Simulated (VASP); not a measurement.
CoSi2: single point with PBEsol

Crystal: CoSi2.

```
CELL_PARAMETERS angstrom
0.00000 2.65624 2.65624
2.65624 0.00000 2.65624
2.65624 2.65624 0.00000
ATOMIC_POSITIONS crystal
Co 0.00000 0.00000 0.00000
Si 0.25000 0.25000 0.25000
Si 0.75000 0.75000 0.75000
```

```yaml
Program: VASP 6.6.1
Task: single point
Functional: PBEsol
Potentials_or_basis: VASP PAW PBE potentials, release 64 (Co, Si)
Cutoff: 600 eV
k_mesh: 14 × 14 × 14
Occupations: gaussian, width 0.1 eV
Spin: no spin polarisation
Dipole_correction: no
Further_INCAR_settings: ALGO = Normal; EDIFF = 1e-06; NBANDS = 16
```

```yaml
Pressure: 0.0 GPa
Band_gap_on_the_k_mesh: zero (an odd number of electrons rules out a gap without spin polarisation)
```

Levels at points of the mesh, in eV from the Fermi level:
```tsv
k point	band 6	band 7	band 8	band 9	band 10	band 11	band 12	band 13
(0.00, 0.00, 0.00)	-2.00	1.02	3.42	3.42	3.42	3.51	3.51	3.51
(0.50, 0.00, 0.00)	-1.72	-1.72	-0.49	-0.49	2.72	3.48	3.48	4.55
(0.50, 0.50, 0.00)	-2.06	-2.06	-2.02	-1.40	1.67	2.87	8.60	9.83
```

Run time: 2.3 min on 1 thread of Intel Xeon 8259CL, with other jobs on the host, peak memory 0.22 GiB.

Caveat: the PAW data sets were made with another functional, which shifts forces and pressure a little; an odd number of electrons without spin polarisation forces a metal; a magnetic or distorted state may lie lower. Spin polarisation is off, so any magnetic state and its effect on volume and gap are missing.
